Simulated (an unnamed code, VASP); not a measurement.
# HCl in VASP and in the unnamed code

```
H Cl
1.0
     5.43004    0.00000    0.00000
    -2.71502    4.70255    0.00000
     0.00000    0.00000    2.80148
H Cl
3 3
Cartesian
  2.7150 0.0000 0.0000
  1.3575 2.3513 0.0000
  -1.3575 2.3513 0.0000
  0.0000 0.0000 0.0000
  0.0000 3.1350 1.4007
  2.7150 1.5675 1.4007
```

Alike in both runs: functional PBE; k mesh 6 × 6 × 4; occupations gaussian, width 0.1 eV; no spin polarisation.

The unnamed code relaxed the structure, and its values are those at the end. VASP's run is a single point on that final structure, the one shown.

|  | VASP | unnamed code |
| --- | --- | --- |
| version | VASP 6.6.1 | unnamed code |
| potentials or method | VASP PAW PBE potentials, release 64 (H, Cl) | scalar-relativistic, plane waves, PAW |
| plane-wave cutoff (eV) | 520 | 420 |
| valence electrons in the cell | 24 | 24 |

|  | VASP | unnamed code | unnamed code less VASP |
| --- | --- | --- | --- |
| gap on the k mesh at the Fermi level (eV) | none | none | - |
| pressure (GPa) | -0.2 | 0.0 | +0.18 |

A gap of «none» marks a metal or a gap that the smearing closes. The functional is the same, so the differences come from potentials, cutoffs and numerics.

The k mesh is coarse, so the values compare programs but aren't converged.

Run times:

|  | VASP | unnamed code |
| --- | --- | --- |
| wall time | not given | 54 s |
| run on | 1 core | 1 thread |
| processor | Intel Xeon Platinum 8259CL (Skylake/Cascade Lake) | Arm Neoverse N1 |
| launch command | `mpirun -np 1 vasp_std > vasp.out` | `dft run input.yaml --threads 1 --pin off --max-ram 2560MiB --backend cpu --events-out ev --progress --plain --runs-dir out` |

Each run was timed once on a host shared with other jobs, which can slow it. The unnamed code's time covers its whole relaxation, of 12 steps. The unnamed code was a development build.
